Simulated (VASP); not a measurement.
# GaAs (F-43m) in VASP: settings compared

The runs below take GaAs through vibrations by perturbation theory, elastic constants, with PBEsol, PBE.

All numbers are computed with VASP 6.6.1; they aren't measurements. Logs are shortened: lines on timing, memory, paths and dates and some standing lists are left out, and cuts for length are marked.

### Step 1. The cell of the first run

It takes space group F-43m (No. 216, cubic). Conventional cell: a = 5.654 Å, b = 5.654 Å, c = 5.654 Å, α = 90.00°, β = 90.00°, γ = 90.00°. As (site symmetry -43m) has 4 Ga at 2.45 Å within 3.2 Å. Ga (site symmetry -43m) has 4 As at 2.45 Å within 3.2 Å.

### Step 2. Vibrations by perturbation theory, PBEsol

File INCAR:

```
PREC     = Accurate       # precision mode
ENCUT    = 520            # plane-wave cutoff, eV
EDIFF    = 1E-8           # SCF threshold, eV
ISMEAR   = -1             # smearing method
SIGMA    = 0.05           # smearing width, eV
LREAL    = F              # projectors in reciprocal space
LASPH    = T              # aspherical terms in the spheres
NELM     = 100            # most SCF steps
ALGO     = Normal         # electronic algorithm
ISIF     = 2              # what is computed and relaxed
LWAVE    = F              # write WAVECAR
LCHARG   = F              # write CHGCAR
GGA      = PS             # functional
NBANDS   = 16             # bands
IBRION   = 8              # ionic algorithm
NSW      = 1              # ionic steps
```

File KPOINTS:

```
Automatic mesh
0
Gamma
  6 6 6
```

File POSCAR:

```
GaAs
1.0
    0.0000000000      2.8268500000      2.8268500000
    2.8268500000      0.0000000000      2.8268500000
    2.8268500000      2.8268500000      0.0000000000
As Ga
1 1
Direct
    0.7500000000      0.7500000000      0.7500000000
    0.0000000000      0.0000000000      0.0000000000
```

Potentials or basis: VASP PAW PBE potentials, release 64 (As, Ga_d).

Launch:

```sh
cat potpaw_PBE.64/As/POTCAR potpaw_PBE.64/Ga_d/POTCAR > POTCAR
mpirun -np 1 vasp_std > vasp.out
```

OUTCAR:

```text
PREC = Accurate
   ENCUT = 520
   EDIFF = 1E-8
   ISMEAR = -1
   LREAL = F
   LASPH = T
   NELM = 100
   ISIF = 2
   GGA = PS
   IBRION = 8
   NSW = 1

 ion  position               nearest neighbor table
   1  0.750  0.750  0.750-   2 2.45   2 2.45   2 2.45   2 2.45
   2  0.000  0.000  0.000-   1 2.45   1 2.45   1 2.45   1 2.45

  LATTYP: Found a face centered cubic cell.
 ALAT       =     5.6537000000

  Lattice vectors:

 A1 = (   0.0000000000,   2.8268500000,   2.8268500000)
 A2 = (   2.8268500000,   0.0000000000,   2.8268500000)
 A3 = (   2.8268500000,   2.8268500000,   0.0000000000)

Analysis of symmetry for initial positions (statically):
=====================================================================
 Subroutine PRICEL returns:
 Original cell was already a primitive cell.

 Routine SETGRP: Setting up the symmetry group for a
 face centered cubic supercell.

 Subroutine GETGRP returns: Found 24 space group operations
 (whereof 24 operations were pure point group operations)
 out of a pool of 48 trial point group operations.

The static configuration has the point symmetry T_d .

Analysis of symmetry for dynamics (positions and initial velocities):
=====================================================================
 Subroutine PRICEL returns:
 Original cell was already a primitive cell.

 Routine SETGRP: Setting up the symmetry group for a
 face centered cubic supercell.

 Subroutine GETGRP returns: Found 24 space group operations
 (whereof 24 operations were pure point group operations)
 out of a pool of 48 trial point group operations.

The dynamic configuration has the point symmetry T_d .

 Subroutine INISYM returns: Found 24 space group operations
 (whereof 24 operations are pure point group operations),
 and found     1 'primitive' translations

----------------------------------------------------------------------------------------

[... 452 lines left out ...]
  external PRESSURE =       3.3522157 kB  Pullay stress =       0.0000000 kB

 VOLUME and BASIS-vectors are now :
 -----------------------------------------------------------------------------
  energy-cutoff  :      520.00
  volume of cell :       45.18
      direct lattice vectors                 reciprocal lattice vectors
     0.000000000  2.826850000  2.826850000    -0.176875321  0.176875321  0.176875321
     2.826850000  0.000000000  2.826850000     0.176875321 -0.176875321  0.176875321
     2.826850000  2.826850000  0.000000000     0.176875321  0.176875321 -0.176875321

 POSITION                                       TOTAL-FORCE (eV/Angst)
 -----------------------------------------------------------------------------------
      4.24027      4.24027      4.24027        -0.000000     -0.000000     -0.000000
      0.00000      0.00000      0.00000         0.000000      0.000000      0.000000
 -----------------------------------------------------------------------------------
    total drift:                                0.000000      0.000000     -0.000000

  FREE ENERGIE OF THE ION-ELECTRON SYSTEM (eV)
  ---------------------------------------------------
  free  energy   TOTEN  =        -9.0659531624 eV

  energy  without entropy=       -9.0658581516  energy(sigma->0) =       -9.06590566

[... ionic steps 2 to 3 ...]

--------------------------------------- Ionic step        4  -------------------------------------------

------------------------ aborting loop because EDIFF is reached ----------------------------------------

[... ionic steps 5 to 6 ...]

--------------------------------------- Ionic step        7  -------------------------------------------

 Free energy of the ion-electron system (eV)
  ---------------------------------------------------
  ---------------------------------------------------
  free energy    TOTEN  =        -0.16354835 eV

  energy without entropy =       -0.16354835

------------------------ aborting loop because EDIFF is reached ----------------------------------------

 INTERNAL STRAIN TENSOR  FOR ION    2  DIRECTION 1   (eV/Angst):
 -----------------------------------------------------------------------------
     0.00882  0.00000  0.00000
     0.00000 -0.00306 -6.88499
     0.00000 -6.88499 -0.00306

 INTERNAL STRAIN TENSOR FOR ION    2 for displacements in x,y,z  (eV/Angst):
          X           Y           Z          XY          YZ          ZX
  --------------------------------------------------------------------------------
  x    -0.00000     0.00000     0.00000     0.00000    -6.88499     0.00000
  y     0.00000     0.00000     0.00000     0.00000     0.00000    -6.88499
  z     0.00000     0.00000    -0.00000    -6.88499     0.00000     0.00000

 SECOND DERIVATIVES (NOT SYMMETRIZED)
 ------------------------------------
               1X          1Y          1Z          2X          2Y          2Z
  1X    -9.298026    0.000000    0.000000    9.298026    0.000000    0.000000
  1Y     0.000000   -9.298026    0.000000    0.000000    9.298026    0.000000
  1Z     0.000000    0.000000   -9.298026    0.000000    0.000000    9.298026
  2X     9.253177    0.000000    0.000000   -9.253177    0.000000    0.000000
  2Y     0.000000    9.253177    0.000000    0.000000   -9.253177    0.000000
  2Z     0.000000    0.000000    9.253177    0.000000    0.000000   -9.253177

 Eigenvectors and eigenvalues of the dynamical matrix
 ----------------------------------------------------

   1 f  =    7.922499 THz    49.778532 2PiTHz  264.266133 cm-1    32.764810 meV
             X         Y         Z           dx          dy          dz
      4.240275  4.240275  4.240275     0.027823    0.694595    0.000000
      0.000000  0.000000  0.000000    -0.028772   -0.718287    0.000000
[... 21 lines left out ...]
   6 f/i=    0.009571 THz     0.060139 2PiTHz    0.319266 cm-1     0.039584 meV
             X         Y         Z           dx          dy          dz
      4.240275  4.240275  4.240275     0.000000    0.000000    0.718863
      0.000000  0.000000  0.000000     0.000000    0.000000    0.695152

--------------------------------------------------------------------------------------------------------

 ELASTIC MODULI CONTR FROM IONIC RELAXATION (kBar)
 Direction    XX          YY          ZZ          XY          YZ          ZX
 --------------------------------------------------------------------------------
 XX          -0.0000     -0.0000      0.0000      0.0000     -0.0000      0.0000
 YY          -0.0000     -0.0000     -0.0000      0.0000      0.0000      0.0000
 ZZ           0.0000     -0.0000     -0.0000     -0.0000      0.0000      0.0000
 XY           0.0000      0.0000     -0.0000   -183.0580      0.0000     -0.0000
 YZ          -0.0000      0.0000      0.0000      0.0000   -183.0580     -0.0000
 ZX           0.0000      0.0000      0.0000     -0.0000     -0.0000   -183.0580
 --------------------------------------------------------------------------------
```

OSZICAR:

```text
N       E                     dE             d eps       ncg     rms          rms(c)
DAV:   1     0.860400319769E+02    0.86040E+02   -0.89976E+03   512   0.152E+03
DAV:   2    -0.230456452422E+01   -0.88345E+02   -0.84572E+02   576   0.315E+02
DAV:   3    -0.916475818368E+01   -0.68602E+01   -0.68376E+01   608   0.681E+01
DAV:   4    -0.926960083990E+01   -0.10484E+00   -0.10482E+00   608   0.942E+00
DAV:   5    -0.927095650258E+01   -0.13557E-02   -0.13556E-02   664   0.991E-01    0.295E+00
[... 42 lines left out ...]
RMM:  12    -0.163548359928E+00    0.47237E-07   -0.73995E-07  3055   0.107E-04    0.407E-06
RMM:  13    -0.163548372899E+00   -0.12971E-07   -0.45714E-07  3099   0.581E-05    0.157E-06
RMM:  14    -0.163548365258E+00    0.76409E-08   -0.24412E-07  3194   0.330E-05    0.739E-07
RMM:  15    -0.163548358872E+00    0.63860E-08   -0.14035E-07  3035   0.210E-05    0.198E-07
RMM:  16    -0.163548352937E+00    0.59351E-08   -0.67157E-08  2439   0.157E-05    0.683E-08
 Linear response finished
```

stdout:

```text
POSCAR found type information on POSCAR AsGa
 POSCAR found :  2 types and       2 ions
 scaLAPACK will be used
 -----------------------------------------------------------------------------
|                                                                             |
|                                                                             |
|     You enforced a specific xc type in the INCAR file but a different       |
|     I HOPE YOU KNOW WHAT YOU ARE DOING!                                     |
|                                                                             |
 -----------------------------------------------------------------------------

 LDA part: xc-table for (Slater+PW92), standard interpolation
 POSCAR, INCAR and KPOINTS ok, starting setup
 FFT: planning ... GRIDC
 FFT: planning ... GRID_SOFT
 FFT: planning ... GRID
 WAVECAR not read
 entering main loop
 Linear response reoptimize wavefunctions to high precision
 Linear response DOF=           2
 Linear response progress:
 first order change of Fermi-energy   0.42179E-03
 force on displaced ion       1 direction 1 :  -9.298  -0.000  -0.000
 Linear response progress:
 first order change of Fermi-energy  -0.13273E-05
 force on displaced ion       2 direction 1 :  -9.253  -0.000  -0.000
 Linear response finished
```

Run time: 2.7 min. Hardware: 1 thread of AMD EPYC 9R45 (Zen 5), shared host; peak memory 0.21 GiB.

Results:

```
Highest phonon frequency at Γ, LO-TO splitting left out : 264 cm⁻¹
```

Phonon frequencies in cm⁻¹ (negative: imaginary):
```
              q point        frequencies
(0.000, 0.000, 0.000)  0 0 0 264 264 264
```

Caveat: the PAW data sets were made with another functional, which shifts forces and pressure a little.

### Step 3. Elastic constants, PBE

File INCAR:

```
SYSTEM = GaAs
  PREC = Accurate
  ENCUT = 600
  EDIFF = 1E-8
  ISMEAR = -1
  SIGMA = 0.05
  LREAL = .FALSE.
  LASPH = .TRUE.
  NELM = 60
  ALGO = Normal
  ISIF = 3
  LWAVE = .FALSE.
  LCHARG = .TRUE.
  GGA = PE
  IBRION = 6
  NFREE = 2
  POTIM = 0.015
  NSW = 1
```

File KPOINTS:

```
regular mesh
0
G
  6 6 6
  0 0 0
```

POSCAR is that of step 2.

Potentials or basis: VASP PAW PBE potentials, release 64 (As, Ga_d).

Launch:

```sh
cat potpaw_PBE.64/As/POTCAR potpaw_PBE.64/Ga_d/POTCAR > POTCAR
mpirun -np 1 vasp_std > vasp.out
```

It took 6.3 min on 1 thread of AMD EPYC 9R45 (Zen 5), shared host; peak memory 0.2 GiB.

It converged, with:

| Property | Result |
| --- | --- |
| Elastic constants C11, C12, C44 | 116, 57, 55 GPa |
| Voigt bulk modulus | 77 GPa |
| Highest phonon frequency at Γ, LO-TO splitting left out | 269 cm⁻¹ |

Phonon frequencies in cm⁻¹ (negative: imaginary):
| q point | frequencies |
| --- | --- |
| (0.000, 0.000, 0.000) | 0 0 0 269 269 269 |

Elastic tensor in Voigt notation (GPa, in the Cartesian axes of the cell as first typed):
```
116  57  57   0   0   0
 57 116  57   0   0   0
 57  57 116   0   0   0
  0   0   0  55   0   0
  0   0   0   0  55   0
  0   0   0   0   0  55
```

Clamped-ion elastic tensor (GPa):
```
116  57  57   0   0   0
 57 116  57   0   0   0
 57  57 116   0   0   0
  0   0   0  78   0   0
  0   0   0   0  78   0
  0   0   0   0   0  78
```

On the elastic constants: the cell is under a pressure of 3.4 GPa, the mean of the first three numbers on OUTCAR's first "in kB" line. By the convention of its IBRION = 6 tables, VASP leaves the pressure out of the nine constants of the upper-left block (C11, C12, …, C33). The slopes of stress against strain, which give the moduli and decide stability, include it. So 3.4 GPa was added to those nine, and the others, such as C44, are unchanged. That makes C11 116 GPa in place of 113, and the Voigt bulk modulus 77 GPa in place of 73.

Caveat: the cell is under stress, which shifts elastic constants.

(Continued in part 2 of 2.)
